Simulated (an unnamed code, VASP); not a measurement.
**Two plane-wave programs on GaSb**

INCAR

```
PREC = Accurate ; ENCUT = 520
EDIFF = 1E-6 ; ISMEAR = 1
SIGMA = 0.02 ; LREAL = F
LASPH = T ; NELM = 80
ALGO = Normal ; ISIF = 2
LWAVE = F ; LCHARG = T
GGA = PE ; LELF = T
LVHAR = T ; NBANDS = 16
```

KPOINTS

```
regular mesh
0
Gamma
  4 4 4
```

The input POSCAR:

```
GaSb
1.0
    0.0000000000      3.0590000000      3.0590000000
    3.0590000000      0.0000000000      3.0590000000
    3.0590000000      3.0590000000      0.0000000000
Ga Sb
1 1
Direct
    0.0005400000      0.0033200000      0.0072200000
    0.2598200000      0.2311600000      0.2470000000
```

Input for the unnamed code:

```yaml
crystal:
  lattice:
    - [0.0, 3.059, 3.059]
    - [3.059, 0.0, 3.059]
    - [3.059, 3.059, 0.0]
  atoms:
    - { symbol: Ga, position: [0.00054, 0.00332, 0.00722] }
    - { symbol: Sb, position: [0.25982, 0.23116, 0.247] }
basis:
  ecutwfc: 540.0
  xc_grid: 2
kpoints:
  mp_grid:
    grid: [4, 4, 4]
scf:
  convergence:
    dr2_threshold: 1.0e-09
  occupations:
    method: cold
    width: 0.02
output:
  forces: true
  stress: true
```

Alike in both runs: task single point; functional PBE; k mesh 4 × 4 × 4; no spin polarisation.

```csv
,VASP,unnamed code
version,VASP 6.6.1,unnamed code
potentials or method,"VASP PAW PBE potentials, release 64 (Ga_d, Sb), cutoff 520 eV","plane waves, PAW"
occupations,"methfessel-paxton of order 1, width 0.02 eV","cold, width 0.02 eV"
valence electrons in the cell,18,28
```

```csv
,VASP,unnamed code,unnamed code less VASP
pressure (GPa),3.4,3.3,-0.10
"traceless stress, the component that is largest in VASP (GPa)",2.20,2.18,-0.027
rms of the force components (eV/Å),0.482,0.476,-0.0053
```

Atom by atom the forces differ by 0.005 eV/Å (rms over components). VASP's potentials hold 18 valence electrons a cell and the unnamed code's 28, so a difference there can come from the potentials and not from the codes. The unnamed code's warnings: stress scf threshold loose.

The k mesh is coarse, so the values compare programs but aren't converged. Spin-orbit coupling is off throughout.
